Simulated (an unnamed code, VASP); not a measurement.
**Al2Cu: VASP beside the unnamed code**

POSCAR

```
Al2Cu
1.0
   -1.9969471540      1.9969471540      2.8669875134
    1.9969471540     -1.9969471540      2.8669875134
    1.9969471540      1.9969471540     -2.8669875134
Al Cu
2 1
Direct
    0.7500000000      0.2500000000      0.5000000000
    0.2500000000      0.7500000000      0.5000000000
    0.5000000000      0.5000000000      0.0000000000
```

File INCAR.step1:

```
SYSTEM = Al2Cu
PREC = Accurate
ENCUT = 520
ISMEAR = 0
SIGMA = 0.15
LREAL = .False.
LASPH = .True.
NELM = 100
NBANDS = 16
GGA = PE
ALGO = Normal
EDIFF = 1E-4
LWAVE = .True.
LCHARG = .False.
```

The input INCAR.step2:

```
SYSTEM = Al2Cu
PREC = Accurate
ENCUT = 520
EDIFF = 1E-6
ISMEAR = 0
SIGMA = 0.15
LREAL = .False.
LASPH = .True.
NELM = 100
ALGO = Normal
ISIF = 2
LWAVE = .False.
LCHARG = .False.
METAGGA = R2SCAN
LMIXTAU = .True.
NBANDS = 16
ISTART = 1
```

File KPOINTS:

```
Automatic mesh
0
Gamma
  16 16 16
  0 0 0
```

Input for the unnamed code:

```yaml
crystal:
  lattice:
    - [-1.996947154, 1.996947154, 2.8669875134]
    - [1.996947154, -1.996947154, 2.8669875134]
    - [1.996947154, 1.996947154, -2.8669875134]
  atoms:
    - { symbol: Al, position: [0.75, 0.25, 0.5] }
    - { symbol: Al, position: [0.25, 0.75, 0.5] }
    - { symbol: Cu, position: [0.5, 0.5, 0.0] }
basis:
  ecutwfc: 500
kpoints:
  mp_grid: { grid: [16, 16, 16] }
hamiltonian:
  xc: r2scan
scf:
  occupations: { method: gaussian, width: 0.15 }
output:
  forces: true
  stress: true
  eigenvalues: true
  write_density: true
  write_potential: true
  elf: true
  volumetric_format: npy
```

Change from the starting cell: strain -0.015 along x and y, +0.000 along z, atoms carried along.

Alike in both runs: task single point; functional r2SCAN; k mesh 16 × 16 × 16; occupations gaussian, width 0.15 eV; no spin polarisation.

|  | VASP | unnamed code |
| --- | --- | --- |
| version | VASP 6.6.1 | unnamed code |
| potentials or method | VASP PAW PBE potentials, release 64 (Al, Cu) | scalar-relativistic, plane waves, PAW |
| plane-wave cutoff (eV) | 520 | 500 |
| valence electrons in the cell | 17 | 25 |

|  | VASP | unnamed code | unnamed code less VASP |
| --- | --- | --- | --- |
| gap on the k mesh at the Fermi level (eV) | none | none | - |
| pressure (GPa) | 3.3 | 3.5 | +0.21 |
| traceless stress, the component that is largest in VASP (GPa) | -1.17 | -1.18 | -0.006 |

VASP's potentials were made for PBE, not for r2SCAN. A gap of «none» marks a metal or a gap that the smearing closes. VASP's potentials hold 17 valence electrons a cell and the unnamed code's 25, so a difference there can come from the potentials and not from the codes.

How long it took:

- unnamed code: 16 s of wall time on 2 threads of an Intel Xeon Platinum 8375C (Ice Lake), started by `dft run input.yaml --threads 2 --pin off --max-ram 5120MiB --backend cpu --events-out ev --progress --plain --runs-dir out`.

Each time is that of a single run on a shared host, so it is rough. A run may also have computed things that aren't shown. The unnamed code was a development build.
